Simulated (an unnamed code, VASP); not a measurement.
SnSe: VASP beside the unnamed code

```xyz
2
Lattice="0.0000 2.6454 2.6454 2.6454 0.0000 2.6454 2.6454 2.6454 0.0000" Properties=species:S:1:pos:R:3 pbc="T T T"
Sn    0.0000    0.0000    0.0000
Se    2.6454    2.6454    2.6454
```

Alike in both runs: task relaxation of cell and atoms; functional LDA; k mesh 14 × 14 × 14; occupations fermi-dirac, width 0.05 eV; no spin polarisation.

|  | VASP | unnamed code |
| --- | --- | --- |
| version | VASP 6.6.1 | unnamed code |
| potentials or method | VASP PAW LDA potentials, release 64 (Sn_d, Se) | PAW with the unnamed code's default frozen-core files, scalar-relativistic |
| plane-wave cutoff (eV) | 600 | 420 |
| valence electrons in the cell | 20 | 30 |

|  | VASP | unnamed code | unnamed code less VASP |
| --- | --- | --- | --- |
| relaxed volume (Å³/atom) | 25.67 | 25.63 | -0.037 |
| relaxed cell length with the largest relative difference (Å) | 4.172 | 4.170 | -0.0020 |

LDA's correlation is that of Perdew and Zunger in VASP and of Perdew and Wang (1992) in the unnamed code. VASP's potentials hold 20 valence electrons a cell and the unnamed code's 30, so a difference there can come from the potentials and not from the codes.

Noted on VASP's run: the volume moved by over 15 %.

Cost of the runs:

- unnamed code: 17 s of wall time on 1 thread of an Intel Xeon 6975P-C (Granite Rapids), started by `dft run input.yaml --threads 1 --pin off --max-ram 2048MiB --backend cpu --events-out ev --progress --plain --runs-dir out`.

Each run was timed once on a host shared with other jobs, which can slow it. The unnamed code's time covers its whole relaxation, of 8 steps. The unnamed code was a development build. These times show the scale of the cost.
